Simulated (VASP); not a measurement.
Here is a VASP 6.6.1 calculation.

The input INCAR:

```
  PREC = Accurate
  ENCUT = 520
  EDIFF = 1E-7
  ISMEAR = 0
  SIGMA = 0.02
  LREAL = False
  LASPH = True
  ALGO = Normal
  NELM = 100
  ISIF = 2
  LWAVE = False
  LCHARG = False
  IVDW = 2
  LVDWSCS = True
```

Contents of KPOINTS:

```
k-points
0
Gamma
  6 6 6
```

POSCAR

```
NaI
1.0
   -2.2145135000      2.2145135000      8.3637720000
    2.2145135000     -2.2145135000      8.3637720000
    2.2145135000      2.2145135000     -8.3637720000
I Na
2 2
Direct
    0.0000000000      0.0000000000      0.0000000000
    0.7500000000      0.2500000000      0.5000000000
    0.5000000000      0.5000000000      0.0000000000
    0.2500000000      0.7500000000      0.5000000000
```

Potentials or basis: VASP PAW PBE potentials, release 64 (I, Na_pv).

Command:

```sh
$ cat potpaw_PBE.64/I/POTCAR potpaw_PBE.64/Na_pv/POTCAR > POTCAR
$ mpirun -np 1 vasp_std > vasp.out
```

**Question.** What does it give for the Hirshfeld charges?

**Answer.** I -0.22; Na +0.22 e.

**Question.** Estimate the band gap on the k mesh.

**Answer.** 3.09 eV (least direct gap 3.13 eV).

Stress tensor (GPa, compression positive):
```
-0.96  0.00  0.00
 0.00 -0.96  0.00
 0.00  0.00 -1.63
```

Caveat: spin-orbit coupling is left out, which moves the levels of the heavy elements. A k mesh can miss the band edges.

Timing: the VASP run behind this (4 atoms in its input) took 5 min of wall time on one MPI rank of Intel Xeon Platinum 8488C (Sapphire Rapids). The host was shared with other jobs, which can slow a run.
